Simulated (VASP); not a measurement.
Input of a VASP 6.6.1 run:

The input POSCAR:

```
V
1.0
   -1.4884534673      1.4884534673      1.4884534673
    1.4884534673     -1.4884534673      1.4884534673
    1.4884534673      1.4884534673     -1.4884534673
V
1
Direct
    0.0000000000      0.0000000000      0.0000000000
```

The input INCAR.step1:

```
SYSTEM = V
ALGO = Normal
EDIFF = 1E-5
ENCUT = 550
GGA = PE
GGA_COMPAT = .False.
ISMEAR = 0
LASPH = .True.
LCHARG = .False.
LREAL = .False.
LWAVE = .True.
NBANDS = 12
NELM = 120
PREC = Accurate
SIGMA = 0.1
```

INCAR.step2

```
SYSTEM = V
ALGO = Normal
BPARAM = 11.95
CPARAM = 0.0093
EDIFF = 1E-6
ENCUT = 550
GGA_COMPAT = .False.
ISIF = 2
ISMEAR = 0
ISTART = 1
IVDW_NL = 2
LASPH = .True.
LCHARG = .False.
LMIXTAU = .True.
LREAL = .False.
LUSE_VDW = .True.
LWAVE = .False.
METAGGA = R2SCAN
NBANDS = 12
NELM = 120
PREC = Accurate
SIGMA = 0.1
```

File KPOINTS:

```
k-points
0
Gamma
  20 20 20
  0 0 0
```

Potentials or basis: VASP PAW PBE potentials, release 64 (V_sv).

Launch:

```console
$ cat potpaw_PBE.64/V_sv/POTCAR > POTCAR
$ cp INCAR.step1 INCAR
$ mpirun -np 1 vasp_std > vasp.out
$ cp INCAR.step2 INCAR
$ mpirun -np 1 vasp_std > vasp.out
```

Problem. What does it give for the band gap on the k mesh?

Solution. Zero (an odd number of electrons rules out a gap without spin polarisation).

Problem. What does it give for the pressure?

Solution. 0.3 GPa.

Caveat: the PAW data sets were made with another functional, which shifts forces and pressure a little.

The VASP run behind this needed 2.2 min (wall time) on one MPI rank of Intel Xeon 8481C. The host was shared with other jobs.
